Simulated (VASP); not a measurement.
Wanted: the native input for a VASP 6.6.1 run.

* Task: single point
* Functional: PBEsol
* Potentials or basis: VASP PAW PBE potentials, release 64 (Hf_pv, N)
* Cutoff: 520 eV
* k mesh: 8 × 8 × 12
* Occupations: gaussian, width 0.1 eV
* Spin: no spin polarisation
* Dipole correction: no
* Further INCAR settings: ALGO = Normal; EDIFF = 1e-06; NBANDS = 34

The structure of Hf2N lies in POSCAR:

```
Hf2N
1.0
    5.2953100724      0.0000000000      0.0000000000
    0.0000000000      5.2953100724      0.0000000000
    0.0000000000      0.0000000000      3.2272187857
Hf N
4 2
Direct
    0.2954631013      0.2954631013      0.0000000000
    0.7045368987      0.7045368987      0.0000000000
    0.7954631013      0.2045368987      0.5000000000
    0.2045368987      0.7954631013      0.5000000000
    0.0000000000      0.0000000000      0.0000000000
    0.5000000000      0.5000000000      0.5000000000
```

The input as run:

INCAR

```
PREC = Accurate ; ENCUT = 520
EDIFF = 1E-6 ; ISMEAR = 0
SIGMA = 0.1 ; LREAL = F
LASPH = T ; NELM = 60
ALGO = Normal ; ISIF = 2
LWAVE = F ; LCHARG = T
GGA = PS ; LELF = T
LVHAR = T ; NBANDS = 34
```

KPOINTS

```
Automatic mesh
0
Gamma
  8 8 12
```

Potentials or basis: VASP PAW PBE potentials, release 64 (Hf_pv, N).

Command:

```sh
$ cat potpaw_PBE.64/Hf_pv/POTCAR potpaw_PBE.64/N/POTCAR > POTCAR
$ mpirun -np 1 vasp_std > vasp.out
```

Results of the run:

```
Pressure               : -1.0 GPa
Band gap on the k mesh : zero (bands 25 and 26 overlap by 2.70 eV)
```

Caveat: the PAW data sets were made with another functional, which shifts forces and pressure a little; spin-orbit coupling is left out, which moves the levels of the heavy elements.

Run time: 6.2 min on 1 thread of Intel Xeon 8481C (shared host), peak memory 0.36 GiB.
